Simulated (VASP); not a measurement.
Input of a VASP 6.6.1 run:

The input INCAR:

```
ALGO = Normal
EDIFF = 1E-6
ENCUT = 600
GGA = CA
GGA_COMPAT = F
ISIF = 2
ISMEAR = -1
LASPH = T
LCHARG = F
LREAL = F
LWAVE = F
NBANDS = 7
NELM = 120
PREC = Accurate
SIGMA = 0.05
```

The input KPOINTS:

```
k-points
0
Gamma
  15 15 15
```

POSCAR

```
Mg
1.0
    0.0000000000      2.2330145956      2.2330145956
    2.2330145956      0.0000000000      2.2330145956
    2.2330145956      2.2330145956      0.0000000000
Mg
1
Direct
    0.0000000000      0.0000000000      0.0000000000
```

Potentials or basis: VASP PAW LDA potentials, release 64 (Mg).

Run with:

```console
$ cat potpaw_LDA.64/Mg/POTCAR > POTCAR
$ mpirun -np 1 vasp_std > vasp.out
```

Task: What does it give for the pressure?

Result: -1.2 GPa.

Task: Predict the band gap on the k mesh.

Result: Zero (bands 1 and 2 overlap by 2.27 eV).

Time and hardware: the LDA single point behind this took 22 s (wall time) on one MPI rank of Intel Xeon 8481C. The host was shared with other jobs, which can slow a run.
